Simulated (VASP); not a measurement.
Ag: relaxation of cell and atoms with PBEsol

Ag:

```
Ag
1.0
     2.47123    0.00000    0.00000
     0.00000    2.47123    0.00000
     0.00000    0.00000    2.47123
Ag
1
Direct
  0.00000 0.00000 0.00000
```

This isn't the form of Ag at room conditions, which is fcc.

| Item | Value |
| --- | --- |
| Program | VASP 6.6.1 |
| Task | relaxation of cell and atoms |
| Functional | PBEsol |
| Potentials or basis | VASP PAW PBE potentials, release 64 (Ag) |
| Cutoff | 500 eV |
| k mesh | 16 × 16 × 16 |
| Occupations | fermi-dirac, width 0.1 eV |
| Spin | no spin polarisation |
| Target pressure | 44 GPa |
| Dipole correction | no |
| Further INCAR settings | ALGO = Normal; EDIFF = 1e-07; IBRION = 2; EDIFFG = -0.005; NSW = 32; ISIF = 3 |

The relaxed volume is 15.06 Å³/atom, the relaxed cell is a = 2.469 Å, b = 2.469 Å, c = 2.469 Å, α = 90.00°, β = 90.00°, γ = 90.00° and the space group after relaxing (to 0.1 Å) is Pm-3m (No. 221). The energy change on relaxing (the run minimises the enthalpy) is +9.4 meV/atom and the ionic steps are 3. The pressure after relaxing is 44.0 GPa. The band gap on the k mesh is zero (an odd number of electrons rules out a gap without spin polarisation).

The path:
| step | energy change (eV) | largest force (eV/Å) | pressure (GPa) | volume (Å³) |
| --- | --- | --- | --- | --- |
| 1 | 0.0000 | 0.0000 | 43.33 | 15.09 |
| 2 | 0.0382 | 0.0000 | 46.07 | 14.95 |
| 3 | 0.0094 | 0.0000 | 44.01 | 15.06 |

Final structure:
```yaml
crystal:
  lattice:
    - [2.46934, 0.00000, 0.00000]
    - [0.00000, 2.46934, 0.00000]
    - [0.00000, 0.00000, 2.46934]
  atoms:
    - { symbol: Ag, position: [0.00000, 0.00000, 0.00000] }
```

Levels at points of the mesh, in eV from the Fermi level:
```csv
k point,band 3,band 4,band 5,band 6,band 7,band 8
"(0.00, 0.00, 0.00)",-7.58,-2.60,-2.60,-2.60,16.37,16.37
"(0.50, 0.00, 0.00)",-4.30,-4.30,-2.44,-1.51,3.32,18.11
"(0.50, 0.50, 0.00)",-3.98,-3.98,-1.32,4.26,4.26,11.16
"(0.50, 0.50, 0.50)",-6.83,-1.21,-1.21,10.09,10.65,10.65
```

Run time: 50 s on 1 thread of Intel Xeon 8481C (shared host), peak memory 0.14 GiB.

Caveat: the cell is relaxed towards a set pressure, so the run minimises the enthalpy, not the energy; the PAW data sets were made with another functional, which shifts forces and pressure a little.
